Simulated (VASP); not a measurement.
# ZnO (P6_3mc) in VASP: electric field gradients with LDA

Aim: the electric field gradients of ZnO with LDA.

Everything below comes from runs of VASP 6.6.1. Logs are shortened: lines on timing, memory, paths and dates and some standing lists are left out, and cuts for length are marked.

## Step 1: The cell of the first run

Symmetry: P6_3mc, No. 186, hexagonal system. Conventional cell: a = 3.249 Å, b = 3.249 Å, c = 5.206 Å, α = 90.00°, β = 90.00°, γ = 120.00°. Zn (site symmetry 3m) has 4 O at 1.97 to 1.98 Å within 2.6 Å. Within 2.6 Å of O (site symmetry 3m) lie 4 Zn at 1.97 to 1.98 Å.

## Step 2: Electric field gradients, LDA

The input, INCAR:

```
SYSTEM = ZnO
  PREC = Accurate
  ENCUT = 1000
  EDIFF = 1E-8
  ISMEAR = -1
  SIGMA = 0.02
  LREAL = .False.
  LASPH = .True.
  NELM = 120
  ALGO = Normal
  ISIF = 2
  LWAVE = .False.
  LCHARG = .False.
  LEFG = .True.
  NBANDS = 26
  GGA_COMPAT = .False.
```

The input, KPOINTS:

```
regular mesh
0
Gamma
  8 8 5
  0 0 0
```

The input, POSCAR:

```
ZnO
1.0
    3.2493080000      0.0000000000      0.0000000000
   -1.6246540000      2.8139832727      0.0000000000
    0.0000000000      0.0000000000      5.2057090000
Zn O
2 2
Direct
    0.3333333333      0.6666666667      0.5000000000
    0.6666666667      0.3333333333      0.0000000000
    0.6666666667      0.3333333333      0.3790100000
    0.3333333333      0.6666666667      0.8790100000
```

Potentials or basis: VASP PAW LDA potentials, release 64 (Zn, O_h).

On the command line:

```sh
cat potpaw_LDA.64/Zn/POTCAR potpaw_LDA.64/O_h/POTCAR > POTCAR
mpirun -np 1 vasp_std > vasp.out
```

OUTCAR:

```text
SYSTEM = ZnO
   PREC = Accurate
   ENCUT = 1000
   EDIFF = 1E-8
   ISMEAR = -1
   LREAL = .False.
   LASPH = .True.
   NELM = 120
   ISIF = 2

 ion  position               nearest neighbor table
   1  0.333  0.667  0.500-   4 1.97   3 1.98   3 1.98   3 1.98
   2  0.667  0.333  0.000-   3 1.97   4 1.98   4 1.98   4 1.98
   3  0.667  0.333  0.379-   2 1.97   1 1.98   1 1.98   1 1.98
   4  0.333  0.667  0.879-   1 1.97   2 1.98   2 1.98   2 1.98

  LATTYP: Found a hexagonal cell.
 ALAT       =     3.2493080000
 C/A-ratio  =     1.6020977390

  Lattice vectors:

 A1 = (   3.2493080000,   0.0000000000,   0.0000000000)
 A2 = (  -1.6246540000,   2.8139832727,   0.0000000000)
 A3 = (   0.0000000000,   0.0000000000,   5.2057090000)

Analysis of symmetry for initial positions (statically):
=====================================================================
 Subroutine PRICEL returns:
 Original cell was already a primitive cell.

 Routine SETGRP: Setting up the symmetry group for a
 hexagonal supercell.

 Subroutine GETGRP returns: Found 12 space group operations
 (whereof  6 operations were pure point group operations)
 out of a pool of 24 trial point group operations.

The static configuration has the point symmetry C_3v.
 The point group associated with its full space group is C_6v.

Analysis of symmetry for dynamics (positions and initial velocities):
=====================================================================
 Subroutine PRICEL returns:
 Original cell was already a primitive cell.

 Routine SETGRP: Setting up the symmetry group for a
 hexagonal supercell.

 Subroutine GETGRP returns: Found 12 space group operations
 (whereof  6 operations were pure point group operations)
 out of a pool of 24 trial point group operations.

The dynamic configuration has the point symmetry C_3v.
 The point group associated with its full space group is C_6v.

 Subroutine INISYM returns: Found 12 space group operations
 (whereof  6 operations are pure point group operations),
 and found     1 'primitive' translations

----------------------------------------------------------------------------------------

                                     Primitive cell

  volume of cell :      47.5984

  direct lattice vectors                    reciprocal lattice vectors
     3.249308000  0.000000000  0.000000000     0.307757836  0.177684070  0.000000000
    -1.624654000  2.813983273  0.000000000     0.000000000  0.355368139  0.000000000
     0.000000000  0.000000000  5.205709000     0.000000000  0.000000000  0.192096792

  length of vectors
     3.249308000  3.249308000  5.205709000     0.355368139  0.355368139  0.192096792

  position of ions in fractional coordinates (direct lattice)
     0.333333333  0.666666667  0.500000000
     0.666666667  0.333333333  0.000000000
     0.666666667  0.333333333  0.379010000
     0.333333333  0.666666667  0.879010000

  ion indices of the primitive-cell ions
   primitive index   ion index
                 1           1
                 2           2
                 3           3
                 4           4

----------------------------------------------------------------------------------------

 KPOINTS: regular mesh

Automatic generation of k-mesh.
 Grid dimensions read from file:
 generate k-points for:    8    8    5

 Generating k-lattice:

  Cartesian coordinates                     Fractional coordinates (reciprocal lattice)
     0.038469730  0.022210509  0.000000000     0.125000000  0.000000000  0.000000000
     0.000000000  0.044421017  0.000000000     0.000000000  0.125000000  0.000000000
     0.000000000  0.000000000  0.038419358     0.000000000  0.000000000  0.200000000

[... 39 lines left out ...]
   number of dos      NEDOS =    301   number of ions     NIONS =      4
   total plane-waves  NPLWV =  69984
   dimension x,y,z NGX =    36 NGY =   36 NGZ =   54
   dimension x,y,z NGXF=    72 NGYF=   72 NGZF=  108
   ions per type =               2   2
   NGX,Y,Z   is equivalent  to a cutoff of  18.42, 18.42, 17.25 a.u.
   NGXF,Y,Z  is equivalent  to a cutoff of  36.84, 36.84, 34.49 a.u.
 SYSTEM =  ZnO
   PREC   = accura    normal or accurate (medium, high low for compatibility)
   ISTART =      0    job   : 0-new  1-cont  2-samecut
   ICHARG =      2    charge: 1-file 2-atom 10-const
   ISPIN  =      1    spin polarized calculation?
   LNONCOLLINEAR =      F non collinear calculations
   LSORBIT =      F    spin-orbit coupling
   LASPH  =      T    aspherical Exc in radial PAW
   ENCUT  = 1000.0 eV  73.50 Ry    8.57 a.u.   8.38  8.38 13.42*2*pi/ulx,y,z
   NELM   =    120;   NELMIN=  2; NELMDL= -5     # of ELM steps
   EDIFF  = 0.1E-07   stopping-criterion for ELM
   LREAL  =      F    real-space projection
   EDIFFG = 0.1E-06   stopping-criterion for IOM
   NSW    =      0    number of steps for IOM
   IBRION =     -1    ionic relax: 0-MD 1-quasi-New 2-CG
   NFREE  =      0    steps in history (QN), initial steepest desc. (CG)
   ISIF   =      2    stress and relaxation
   ISYM   =      2    0-nonsym 1-usesym 2-fastsym
   POTIM  = 0.5000    time-step for ionic-motion
   TEBEG  =    0.0;   TEEND  =   0.0 temperature during run
   PSTRESS=    0.0 pullay stress
   NELECT =      36.0000    total number of electrons
   NUPDOWN=      -1.0000    fix difference up-down
   EMIN   =  10.00;   EMAX   =-10.00  energy-range for DOS
   EFERMI =   0.00;   METHOD = LEGACY
   ISMEAR =    -1;   SIGMA  =   0.02  broadening in eV -4-tet -1-fermi 0-gaus
   EFERMI_NEDOS =   21; number of points for ismear=-14 and -15
   IALGO  =     38    algorithm
   IMIX   =      4    mixing-type and parameters
     AMIX     =   0.40;   BMIX     =  1.00
     AMIX_MAG =   1.60;   BMIX_MAG =  1.00
  volume/ion in A,a.u.               =      11.90        80.30
  Fermi-wavevector in a.u.,A,eV,Ry     =   1.491574  2.818667 30.270160  2.224794
  Thomas-Fermi vector in A             =   2.604212
   LORBIT       =      0    0 simple, 1 ext, 2 COOP (PROOUT), +10 PAW based schemes
   GGA     = CA    functional components
   LHFCALC =     F    Hartree Fock is set to
   AEXX    =    0.0000 exact exchange contribution
   IVDW    =     0    specifies the selected vdW correction
   LEPSILON=     F    determine dielectric tensor
   LRPA    =     F    only Hartree local field effects (RPA)
 non-spin polarized calculation
  energy-cutoff  :     1000.00
  volume of cell :       47.60
 maximum number of plane-waves:      3459
 NGX is ok and might be reduce to    36

 number of electron      36.0000003 magnetization

 Free energy of the ion-electron system (eV)
  ---------------------------------------------------
  ext. energy  EPLUGINS =         0.00000000
  ---------------------------------------------------
  free energy    TOTEN  =       -21.13726081 eV

  energy without entropy =      -21.13726081  energy(sigma->0) =      -21.13726081

 E-fermi :   1.5859     XC(G=0): -11.4678

 val. band max:        1.2010114967   @ k =   0.0000   0.0000   0.0000
 cond. band min:       1.9450012614   @ k =   0.0000   0.0000   0.0000
 fundamental gap:      0.7439897646
 Fermi energy:         1.5859153644

 k-point     1 :       0.0000    0.0000    0.0000
  band No.  band energies     occupation
      1     -16.5974      2.00000
      2     -15.8207      2.00000
      3      -4.5636      2.00000
      4      -4.5636      2.00000
      5      -4.5259      2.00000
      6      -4.4949      2.00000
[... 685 lines left out ...]
     25      14.5427      0.00000
     26      14.7842      0.00000

 [... further k-points ...]

------------------------ aborting loop because EDIFF is reached ----------------------------------------

  FORCE on cell =-STRESS in cart. coord.  units (eV):
  Direction    XX          YY          ZZ          XY          YZ          ZX
  --------------------------------------------------------------------------------------
  -------------------------------------------------------------------------------------
  Total       -1.9536093     -1.9536093     -1.4253102      0.0000000     -0.0000000      0.0000000
  in kB      -65.7591237    -65.7591237    -47.9764061      0.0000000     -0.0000000      0.0000000
  external PRESSURE =     -59.8315512 kB  Pullay stress =       0.0000000 kB

 VOLUME and BASIS-vectors are now :
 -----------------------------------------------------------------------------
  energy-cutoff  :     1000.00
  volume of cell :       47.60
      direct lattice vectors                 reciprocal lattice vectors
     3.249308000  0.000000000  0.000000000     0.307757836  0.177684070  0.000000000
    -1.624654000  2.813983273  0.000000000     0.000000000  0.355368139  0.000000000
     0.000000000  0.000000000  5.205709000     0.000000000  0.000000000  0.192096792

 POSITION                                       TOTAL-FORCE (eV/Angst)
 -----------------------------------------------------------------------------------
     -0.00000      1.87599      2.60285        -0.000000      0.000000     -0.055265
      1.62465      0.93799      0.00000         0.000000      0.000000     -0.055265
      1.62465      0.93799      1.97302         0.000000     -0.000000      0.055265
     -0.00000      1.87599      4.57587         0.000000      0.000000      0.055265
 -----------------------------------------------------------------------------------
    total drift:                                0.000000     -0.000000      0.000453

  FREE ENERGIE OF THE ION-ELECTRON SYSTEM (eV)
  ---------------------------------------------------
  free  energy   TOTEN  =       -21.1372608063 eV

  energy  without entropy=      -21.1372608063  energy(sigma->0) =      -21.13726081

 Electric field gradients (V/A^2)
---------------------------------------------------------------------
 ion       V_xx      V_yy      V_zz      V_xy      V_xz      V_yz
---------------------------------------------------------------------
   1      -0.420    -0.419     0.839     0.001     0.000    -0.000
   2      -0.420    -0.419     0.839     0.001    -0.000     0.000
   3       1.040     1.039    -2.079    -0.001    -0.000     0.000
   4       1.040     1.039    -2.079    -0.001     0.000    -0.000
---------------------------------------------------------------------

 Electric field gradients after diagonalization (V/A^2)
 (convention: |V_zz| > |V_xx| > |V_yy|)
----------------------------------------------------------------------
 ion       V_xx      V_yy      V_zz     asymmetry (V_yy - V_xx)/ V_zz
----------------------------------------------------------------------
   1      -0.421    -0.419     0.839       0.003
   2      -0.421    -0.419     0.839       0.003
   3       1.041     1.039    -2.079       0.001
   4       1.041     1.039    -2.079       0.001
----------------------------------------------------------------------

           NMR quadrupolar parameters

 Cq : quadrupolar parameter    Cq=e*Q*V_zz/h
 eta: asymmetry parameters     (V_yy - V_xx)/ V_zz
 Q  : nuclear electric quadrupole moment in mb (millibarn)
----------------------------------------------------------------------
 ion       Cq(MHz)       eta       Q (mb)
----------------------------------------------------------------------
   1       0.002       0.003       1.000
   2       0.002       0.003       1.000
   3      -0.005       0.001       1.000
   4      -0.005       0.001       1.000
----------------------------------------------------------------------
```

It took 84 s on 1 thread of Intel Xeon Platinum 8259CL at 2.50GHz (Skylake/Cascade Lake), shared host; peak memory 0.25 GiB.

Results:

```
Free energy                             : -21.1373 eV
Pressure                                : -6.0 GPa
Largest force                           : 0.055 eV/Å
Band gap on the k mesh                  : 0.74 eV
Largest electric field gradient by atom : Zn +0.8; O -2.1 V/Å²
```

Forces on the atoms (eV/Å):
```
Zn   0.000  0.000 -0.055
Zn   0.000  0.000 -0.055
O    0.000  0.000  0.055
O    0.000  0.000  0.055
```

Levels at points of the mesh, in eV from the valence-band top:
```tsv
k point	band 14	band 15	band 16	band 17	band 18	band 19	band 20	band 21	band 22	band 23
(0.00, 0.00, 0.00)	-0.82	-0.82	-0.07	0.00	0.00	0.74	5.09	8.13	12.65	12.65
(0.50, 0.00, 0.00)	-3.58	-2.87	-2.31	-1.31	-0.83	5.68	6.71	7.46	8.34	10.49
```

Electric field gradients, principal values (V/Å²):
| atom | least | middle | greatest (by size) |
| --- | --- | --- | --- |
| 1 Zn | -0.419 | -0.421 | 0.839 |
| 2 Zn | -0.419 | -0.421 | 0.839 |
| 3 O | 1.039 | 1.041 | -2.079 |
| 4 O | 1.039 | 1.041 | -2.079 |

Caveat: the cell stands under tension; semilocal functionals underestimate gaps, and a narrow one can read as zero; without QUAD_EFG the Cq values of the log hold for a quadrupole moment of 1 mb, not for the nuclei. A hybrid or GW would open this gap; LDA tends to underestimate it.
